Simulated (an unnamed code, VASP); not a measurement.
# BN: VASP beside the unnamed code

```
B N
1.0
     2.56306    0.00000    0.00000
     0.00000    3.62471    0.00000
     0.00000    0.00000   19.84460
B N
4 4
Direct
  0.00000 0.87500 0.40313
  0.50000 0.37500 0.46771
  0.00000 0.87500 0.53229
  0.50000 0.37500 0.59687
  0.50000 0.62500 0.40313
  0.00000 0.12500 0.46771
  0.50000 0.62500 0.53229
  0.00000 0.12500 0.59687
```

Alike in both runs: task relaxation of the atoms; functional PBE; k mesh 12 × 8 × 1; occupations fermi-dirac, width 0.02 eV; no spin polarisation.

|  | VASP | unnamed code |
| --- | --- | --- |
| version | VASP 6.6.1 | unnamed code |
| potentials or method | VASP PAW PBE potentials, release 64 (B, N) | PAW with the unnamed code's default frozen-core files, scalar-relativistic |
| plane-wave cutoff (eV) | 520 | 420 |
| valence electrons in the cell | 32 | 32 |

VASP gave:

- gap on the k mesh at the Fermi level, each at its own relaxed structure (eV): 2.60

Q: What did the unnamed code give for the same quantities?

A: gap on the k mesh at the Fermi level, each at its own relaxed structure (eV): 2.61.

The unnamed code's warnings: stress scf threshold loose.

Time and hardware:

|  | VASP | unnamed code |
| --- | --- | --- |
| wall time | not given | 28 s |
| run on | 4 cores (one MPI rank each) | 3 threads |
| processor | Intel Xeon Platinum 8259CL (Skylake/Cascade Lake) | Intel Xeon 6975P-C (Granite Rapids) |
| launch command | `mpirun -np 4 vasp_std > vasp.out` | `dft run input.yaml --threads 3 --pin off --max-ram 8192MiB --backend cpu --events-out ev --progress --plain --runs-dir out` |

Each time is that of a single run on a host shared with other jobs, which can slow it. The unnamed code's time covers its whole relaxation, of 7 steps. The unnamed code was a development build.
